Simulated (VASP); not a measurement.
Set up this calculation in VASP 6.6.1, as the native input.

```
Task                   : single point
Functional             : PBEsol
Dispersion             : D4
Potentials or basis    : VASP PAW PBE potentials, release 64 (Se, W_sv)
Cutoff                 : 400 eV
k mesh                 : 12 × 12 × 1
Occupations            : gaussian, width 0.04 eV
Spin                   : no spin polarisation
Dipole correction      : yes
Further INCAR settings : ALGO = Normal; EDIFF = 1e-06; NBANDS = 20; NELMDL = -8
```

The structure of WSe2 lies in POSCAR:

```
WSe2
1.0
    3.2499138254      0.0000000000      0.0000000000
   -1.6249569127      2.8145079329      0.0000000000
    0.0000000000      0.0000000000     27.7228605917
Se W
2 1
Direct
    0.3333333333      0.6666666667      0.5857593861
    0.3333333333      0.6666666667      0.7099040279
    0.6666666667      0.3333333333      0.6493676623
```

These files were run (other wordings do the same):

INCAR

```
SYSTEM = WSe2
ALGO = Normal
DIPOL = 0.5 0.5 0.648
EDIFF = 1E-6
ENCUT = 400
GGA = PS
GGA_COMPAT = .FALSE.
IDIPOL = 3
ISIF = 2
ISMEAR = 0
IVDW = 13
LASPH = .TRUE.
LCHARG = .FALSE.
LDIPOL = .TRUE.
LREAL = .FALSE.
LWAVE = .FALSE.
NBANDS = 20
NELM = 120
NELMDL = -8
PREC = Accurate
SIGMA = 0.04
```

KPOINTS

```
k-points
0
G
  12 12 1
  0 0 0
```

Potentials or basis: VASP PAW PBE potentials, release 64 (Se, W_sv).

Launch:

```bash
$ cat potpaw_PBE.64/Se/POTCAR potpaw_PBE.64/W_sv/POTCAR > POTCAR
$ mpirun -np 1 vasp_std > vasp.out
```

It gave:

The largest force is 1.228 eV/Å, the band gap on the k mesh is 1.50 eV (least direct gap 1.86 eV) and the dispersion energy per atom is -0.193 eV.

Caveat: the PAW data sets were made with another functional, which shifts forces and pressure a little; spin-orbit coupling is left out, which moves the levels of the heavy elements.

It took 84 s on 1 thread of Intel(R) Xeon(R) Processor (Emerald Rapids), with other jobs on the host, peak memory 0.34 GiB.
